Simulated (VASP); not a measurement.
Here is a VASP 6.6.1 calculation.

Contents of INCAR:

```
PREC = Accurate ; ENCUT = 500
EDIFF = 1E-7 ; ISMEAR = 0
SIGMA = 0.2 ; LREAL = F
LASPH = T ; NELM = 120
ALGO = Normal ; ISIF = 3
LWAVE = F ; LCHARG = F
GGA = PE ; IBRION = 2
NSW = 36 ; EDIFFG = -0.08
GGA_COMPAT = F ; NELMIN = 4
```

Contents of KPOINTS:

```
regular mesh
0
Gamma
  3 3 3
```

POSCAR

```
Si3Ge
1.0
    5.1902637900      0.0000000000      0.0000000000
    0.0000000000      5.1902637900      0.0000000000
    0.0000000000      0.0000000000      5.1902637900
Si Ge
6 2
Direct
    0.0000000000      0.2500000000      0.5000000000
    0.0000000000      0.7500000000      0.5000000000
    0.2500000000      0.5000000000      0.0000000000
    0.7500000000      0.5000000000      0.0000000000
    0.5000000000      0.0000000000      0.2500000000
    0.5000000000      0.0000000000      0.7500000000
    0.5000000000      0.5000000000      0.5000000000
    0.0000000000      0.0000000000      0.0000000000
```

Potentials or basis: VASP PAW PBE potentials, release 64 (Si, Ge_d).

Run with:

```console
$ cat potpaw_PBE.64/Si/POTCAR potpaw_PBE.64/Ge_d/POTCAR > POTCAR
$ mpirun -np 1 vasp_std > vasp.out
```

Estimate the space group after relaxing (to 0.1 Å).

Pm-3n (No. 223).

Predict the relaxed cell.

a = 5.070 Å, b = 5.070 Å, c = 5.070 Å, α = 90.00°, β = 90.00°, γ = 90.00°.

Final structure:
```xyz
8
Lattice="5.0700 0.0000 0.0000 0.0000 5.0700 0.0000 0.0000 0.0000 5.0700" Properties=species:S:1:pos:R:3 pbc="T T T"
Si    0.0000    1.2675    2.5350
Si    5.0700    3.8025    2.5350
Si    1.2675    2.5350    0.0000
Si    3.8025    2.5350    5.0700
Si    2.5350    5.0700    1.2675
Si    2.5350    0.0000    3.8025
Ge    2.5350    2.5350    2.5350
Ge    5.0700    0.0000    5.0700
```

Run time: the PBE cell relaxation behind this (8 atoms in its input) took 38 s on one MPI rank of Intel Xeon (Emerald Rapids). The host was shared with other jobs.
